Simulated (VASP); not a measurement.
## AlRu: relaxation of cell and atoms with PBE

The system is AlRu.

```
Al Ru
1.0
     3.00547    0.00000    0.00000
     0.00000    3.00547    0.00000
     0.00000    0.00000    3.00547
Al Ru
1 1
Direct
  0.50000 0.50000 0.50000
  0.00000 0.00000 0.00000
```

- Program: VASP 6.6.1
- Task: relaxation of cell and atoms
- Functional: PBE
- Potentials or basis: VASP PAW PBE potentials, release 64 (Al, Ru_pv)
- Cutoff: 600 eV
- k mesh: 14 × 14 × 14
- Occupations: gaussian, width 0.1 eV
- Spin: no spin polarisation
- Dipole correction: no
- Further INCAR settings: ALGO = Normal; EDIFF = 1e-07; IBRION = 2; EDIFFG = -0.01; NSW = 80; ISIF = 3

```yaml
Relaxed_volume: 13.55 Å³/atom
Relaxed_cell: a = 3.004 Å, b = 3.004 Å, c = 3.004 Å, α = 90.00°, β = 90.00°, γ = 90.00°
Space_group_after_relaxing_to_0.1_Å: Pm-3m (No. 221)
Energy_gained_by_relaxing: 0.0 meV/atom
Ionic_steps: 3
Pressure_after_relaxing: 0.0 GPa
Band_gap_on_the_k_mesh: zero (an odd number of electrons rules out a gap without spin polarisation)
```

Final structure:
```
Al Ru
1.0
     3.00367    0.00000    0.00000
     0.00000    3.00367    0.00000
     0.00000    0.00000    3.00367
Al Ru
1 1
Direct
  0.50000 0.50000 0.50000
  0.00000 0.00000 0.00000
```

Levels at points of the mesh, in eV from the Fermi level:
| k point | band 7 | band 8 | band 9 | band 10 | band 11 | band 12 |
| --- | --- | --- | --- | --- | --- | --- |
| (0.00, 0.00, 0.00) | 0.18 | 0.18 | 0.18 | 6.02 | 6.02 | 6.02 |
| (0.50, 0.00, 0.00) | -1.57 | -1.57 | 0.42 | 2.25 | 7.46 | 10.97 |
| (0.50, 0.50, 0.00) | -1.36 | -1.14 | -1.14 | 1.51 | 5.24 | 6.11 |
| (0.50, 0.50, 0.50) | 1.60 | 1.60 | 2.50 | 4.11 | 4.11 | 4.11 |

Run time: 84 s on 1 thread of Intel Xeon 8259CL (shared host), peak memory 0.18 GiB.
